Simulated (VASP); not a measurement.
Wanted: the native input for a VASP 6.6.1 run.

| Quantity | Value |
| --- | --- |
| Task | single point |
| Functional | BLYP |
| Potentials or basis | VASP PAW PBE potentials, release 64 (In_d) |
| Cutoff | 500 eV |
| k mesh | 11 × 11 × 9 |
| Occupations | fermi-dirac, width 0.1 eV |
| Spin | no spin polarisation |
| Dipole correction | no |
| Further INCAR settings | ALGO = Normal; EDIFF = 1e-06; NBANDS = 20 |

The structure of In lies in POSCAR:

```
In
1.0
   -3.1866563948      3.6275360584      1.5421258783
    3.6275360584     -3.1866563948      1.5421258783
    2.5746629746      2.5746629746     -0.7346539669
In
2
Direct
    0.0067000097      0.9932999903      0.0000000000
    0.7432999903      0.2567000097      0.5000000000
```

The input as run:

INCAR

```
SYSTEM = In
PREC = Accurate
ENCUT = 500
EDIFF = 1E-6
ISMEAR = -1
SIGMA = 0.1
LREAL = .FALSE.
LASPH = .TRUE.
NELM = 120
ALGO = Normal
ISIF = 2
LWAVE = .FALSE.
LCHARG = .FALSE.
GGA = B5
ALDAX = 1.0
AGGAX = 1.0
AGGAC = 1.0
ALDAC = 0.0
NBANDS = 20
GGA_COMPAT = .FALSE.
```

KPOINTS

```
regular mesh
0
G
  11 11 9
  0 0 0
```

Potentials or basis: VASP PAW PBE potentials, release 64 (In_d).

The run is started by

```sh
$ cat potpaw_PBE.64/In_d/POTCAR > POTCAR
$ mpirun -np 1 vasp_std > vasp.out
```

It gave:

| Property | Result |
| --- | --- |
| Pressure | 3.8 GPa |
| Largest force | 0.009 eV/Å |
| Band gap on the k mesh | zero (bands 13 and 14 overlap by 6.43 eV) |

Caveat: the cell stands under pressure; the PAW data sets were made with another functional, which shifts forces and pressure a little; spin-orbit coupling is left out, which moves the levels of the heavy elements.

Wall time 7.9 min on 1 thread of Oxide Virtual Turin-like Processor, on a shared host, peak memory 0.35 GiB.
